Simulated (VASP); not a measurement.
Wanted: the native input for a VASP 6.6.1 run.

| Quantity | Value |
| --- | --- |
| Task | relaxation of the atoms |
| Functional | r2SCAN |
| Potentials or basis | VASP PAW PBE potentials, release 64 (Ta_pv, C) |
| Cutoff | 520 eV |
| k mesh | 18 × 18 × 10 |
| Occupations | gaussian, width 0.1 eV |
| Spin | no spin polarisation |
| Dipole correction | no |
| Further INCAR settings | ALGO = Normal; EDIFF = 1e-06; IBRION = 2; EDIFFG = -0.008; NSW = 60 |

The system is Ta2C.

```
CELL_PARAMETERS angstrom
3.07906 0.00000 0.00000
-1.53953 2.66655 0.00000
0.00000 0.00000 4.89288
ATOMIC_POSITIONS crystal
Ta 0.33333 0.66667 0.25356
Ta 0.66667 0.33333 0.74644
C 0.00000 0.00000 0.00000
```

This cell differs from its parent crystal: equal strain along all axes, cell held: -1.0 %.

One way to write it, as run:

POSCAR

```
Ta2C
1.0
    3.0790628114      0.0000000000      0.0000000000
   -1.5395314057      2.6665466145      0.0000000000
    0.0000000000      0.0000000000      4.8928759578
Ta C
2 1
Direct
    0.3333333333      0.6666666667      0.2535635793
    0.6666666667      0.3333333333      0.7464364207
    0.0000000000      0.0000000000      0.0000000000
```

INCAR.step1

```
PREC = Accurate
ENCUT = 520
ISMEAR = 0
SIGMA = 0.1
LREAL = F
LASPH = T
NELM = 80
GGA = PE
ALGO = Normal
EDIFF = 1E-4
LWAVE = T
LCHARG = F
KPAR = 4
```

INCAR.step2

```
PREC = Accurate
ENCUT = 520
EDIFF = 1E-6
ISMEAR = 0
SIGMA = 0.1
LREAL = F
LASPH = T
NELM = 80
ALGO = Normal
ISIF = 2
LWAVE = F
LCHARG = F
METAGGA = R2SCAN
LMIXTAU = T
IBRION = 2
NSW = 60
EDIFFG = -0.008
ISTART = 1
KPAR = 4
```

KPOINTS

```
regular mesh
0
Gamma
  18 18 10
```

Potentials or basis: VASP PAW PBE potentials, release 64 (Ta_pv, C).

Launch:

```console
$ cat potpaw_PBE.64/Ta_pv/POTCAR potpaw_PBE.64/C/POTCAR > POTCAR
$ cp INCAR.step1 INCAR
$ mpirun -np 4 vasp_std > vasp.out
$ cp INCAR.step2 INCAR
$ mpirun -np 4 vasp_std > vasp.out
```

Results of the run:

```
Energy gained by relaxing : 0.9 meV/atom
Ionic steps               : 3
Pressure after relaxing   : 9.6 GPa
Band gap on the k mesh    : zero (bands 13 and 14 overlap by 0.85 eV)
```

Caveat: the cell differs from its parent crystal (equal strain along all axes, cell held: -1.0 %); the PAW data sets were made with another functional, which shifts forces and pressure a little; spin-orbit coupling is left out, which moves the levels of the heavy elements.

Wall time 4.6 min on 4 MPI ranks on Intel(R) Xeon(R) Platinum 8259CL CPU @ 2.50GHz (Skylake/Cascade Lake), with other jobs on the host, peak memory 0.33 GiB a rank.
